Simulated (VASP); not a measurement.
A run of VASP 6.6.1 is set up as follows.

File INCAR:

```
SYSTEM = TaSi10N16
ALGO = Normal ; EDIFF = 1E-6
ENCUT = 520 ; GGA = PE
GGA_COMPAT = .False. ; ISIF = 2
ISMEAR = -1 ; LASPH = .True.
LCHARG = .False. ; LREAL = .False.
LWAVE = .False. ; NBANDS = 84
NELECT = 134.0 ; NELM = 120
PREC = Accurate ; SIGMA = 0.01
```

The input KPOINTS:

```
k-points
0
Gamma
  1 1 1
  0 0 0
```

POSCAR

```
TaSi10N16
1.0
    7.6633883300      0.0000000000      0.0000000000
   -3.8316941700      6.6366889800      0.0000000000
    0.0000000000      0.0000000000      5.8522780000
Si Ta N
10 1 16
Direct
    0.2262981764      0.8441834500      0.3759037079
    0.8132355184      0.5914654147      0.1270708603
    0.1842756163      0.4148996598      0.3752919803
    0.5292699663      0.6589052181      0.3753493939
    0.7781996415      0.1761860475      0.1377952312
    0.2066873150      0.8020773636      0.8755646946
    0.8126739097      0.5909027848      0.6242980938
    0.1752349491      0.4097888282      0.8753065046
    0.5911955405      0.7740912698      0.8755339374
    0.7778280921      0.1763013158      0.6133490241
    0.4679801278      0.1953599158     -0.1233487199
    0.3148632370      0.6806963553      0.3757748692
    0.6779545824      0.3329245964      0.1184576331
    0.9547775419      0.6768058611      0.3758503954
    0.2781187540      0.9492038905      0.1109181758
    0.6760002670      0.7150838339      0.1195033797
    0.3929087628      0.4038882955      0.3743622569
    0.0367588207      0.3269820247      0.1248267769
    0.7141848189      0.0446968362      0.3755980150
    0.3304640022      0.6658112220      0.8758640652
    0.6769913096      0.3323919513      0.6330550258
    0.9501852159      0.6563319470      0.8755397471
    0.2785583725      0.9494502483      0.6405638967
    0.6753847765      0.7145233134      0.6315615902
    0.3381131099      0.3287253639      0.8746500081
    0.0365438902      0.3274230579      0.6258732070
    0.6914433701      0.0382342763      0.8755993820
```

Potentials or basis: VASP PAW PBE potentials, release 64 (Si, Ta_pv, N).

The run is started by

```sh
$ cat potpaw_PBE.64/Si/POTCAR potpaw_PBE.64/Ta_pv/POTCAR potpaw_PBE.64/N/POTCAR > POTCAR
$ mpirun -np 1 vasp_gam > vasp.out
```

Task: Predict the largest force.

Result: 0.270 eV/Å.

Forces in eV/Å, atoms in the order of the input:
```
Si  -0.006  0.009 -0.002
Si   0.001  0.008  0.005
Si  -0.039 -0.005  0.002
Si   0.014  0.036  0.002
Si  -0.010 -0.003 -0.020
Si  -0.007  0.017  0.001
Si   0.003  0.012 -0.006
Si   0.003  0.003  0.002
Si   0.004  0.007  0.001
Si  -0.006 -0.004  0.020
Ta   0.156 -0.158 -0.015
N   -0.010  0.005  0.000
N    0.049  0.036  0.039
N    0.002 -0.001 -0.001
N   -0.007 -0.048  0.029
N   -0.010 -0.009  0.002
N    0.038 -0.041  0.007
N   -0.002  0.004  0.002
N    0.001 -0.001  0.000
N   -0.011 -0.003 -0.001
N    0.053  0.037 -0.044
N    0.009  0.002  0.000
N   -0.009 -0.047 -0.029
N   -0.009 -0.007 -0.001
N   -0.232  0.137  0.005
N    0.001  0.001  0.002
N    0.021  0.013  0.000
```

Caveat: the k points lie up to 1.07 Å⁻¹ apart; the cell carries a net charge on a neutralising background, which shifts energy and pressure.

Run time: the PBE single point behind this (27 atoms in its input) needed 23 s of wall time on one MPI rank of AMD EPYC 9R45 (Zen 5). The host was shared with other jobs.
